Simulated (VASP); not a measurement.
Here is a VASP 6.6.1 calculation.

File INCAR:

```
PREC = Accurate
ENCUT = 520
EDIFF = 1E-8
ISMEAR = -1
SIGMA = 0.02
LREAL = Auto
LASPH = True
NELM = 100
ALGO = Normal
ISIF = 2
LWAVE = False
LCHARG = False
GGA = PE
LEFG = True
NBANDS = 154
LUSENCCL = False
```

The input KPOINTS:

```
regular mesh
0
Gamma
  3 3 3
```

Contents of POSCAR:

```
Na3HfScSi2SO12
1.0
    7.9216824669     -4.5659252550      0.0000000000
    7.9216824669      4.5659252550      0.0000000000
   -5.3289057593      0.0000000000      7.5722304948
Na Hf Sc Si S O
6 2 2 4 2 24
Direct
    0.7435780900      0.8716409500      0.7273518900
    0.0987131000      0.2399712100      0.7325542800
    0.8716409500      0.7435780900      0.2273518900
    0.2399712100      0.0987131000      0.2325542800
    0.9643370200      0.4988379300      0.4838853200
    0.4988379300      0.9643370200      0.9838853200
    0.1433902600      0.6635404900      0.9415357100
    0.6635404900      0.1433902600      0.4415357100
    0.8461092400      0.3580288300      0.0566645300
    0.3580288300      0.8461092400      0.5566645300
    0.7534138400      0.5492474200      0.7611990600
    0.0500912700      0.9601192500      0.7564854300
    0.9601192500      0.0500912700      0.2564854300
    0.5492474200      0.7534138400      0.2611990600
    0.4551600600      0.2530644300      0.7476848400
    0.2530644300      0.4551600600      0.2476848400
    0.7946811000      0.5236519400      0.9406946400
    0.0129649600      0.1328307000      0.9289277700
    0.6131374700      0.2836549800      0.9012557400
    0.1328307000      0.0129649600      0.4289277700
    0.5236519400      0.7946811000      0.4406946400
    0.2836549800      0.6131374700      0.4012557400
    0.2210499800      0.4738099600      0.0826324600
    0.9896109000      0.8678651600      0.0803979700
    0.3678702000      0.7190937800      0.0926633800
    0.8678651600      0.9896109000      0.5803979700
    0.4738099600      0.2210499800      0.5826324600
    0.7190937800      0.3678702000      0.5926633800
    0.0954261300      0.4367437700      0.2391623600
    0.9398427500      0.2262189100      0.2358581000
    0.7364520900      0.5917272200      0.2418921500
    0.2262189100      0.9398427500      0.7358581000
    0.4367437700      0.0954261300      0.7391623600
    0.5917272200      0.7364520900      0.7418921500
    0.9376634300      0.5526265200      0.7662928400
    0.0622063900      0.7774921900      0.7660253600
    0.2867448600      0.4073912300      0.7668361700
    0.7774921900      0.0622063900      0.2660253600
    0.5526265200      0.9376634300      0.2662928400
    0.4073912300      0.2867448600      0.2668361700
```

Potentials or basis: VASP PAW PBE potentials, release 64 (Na_pv, Hf_pv, Sc_sv, Si, S, O).

Launch:

```console
$ cat potpaw_PBE.64/Na_pv/POTCAR potpaw_PBE.64/Hf_pv/POTCAR potpaw_PBE.64/Sc_sv/POTCAR potpaw_PBE.64/Si/POTCAR potpaw_PBE.64/S/POTCAR potpaw_PBE.64/O/POTCAR > POTCAR
$ mpirun -np 1 vasp_std > vasp.out
```

Problem. What does it give for the band gap on the k mesh?

Solution. 4.21 eV.

Problem. Predict the largest force.

Solution. 0.488 eV/Å.

Problem. Estimate the pressure.

Solution. 0.2 GPa.

Stress tensor (GPa, compression positive):
```
0.10 0.00 0.20
0.00 0.14 0.00
0.20 0.00 0.26
```

Caveat: without QUAD_EFG the Cq values of the log hold for a quadrupole moment of 1 mb, not for the nuclei; spin-orbit coupling is left out, which moves the levels of the heavy elements. A k mesh can miss the band edges.

Time and hardware: the VASP run behind this (40 atoms in its input) took 1.7 min (wall time) on one NVIDIA H100 GPU, with one MPI rank of Intel Xeon 8481C. The host was shared with other jobs.
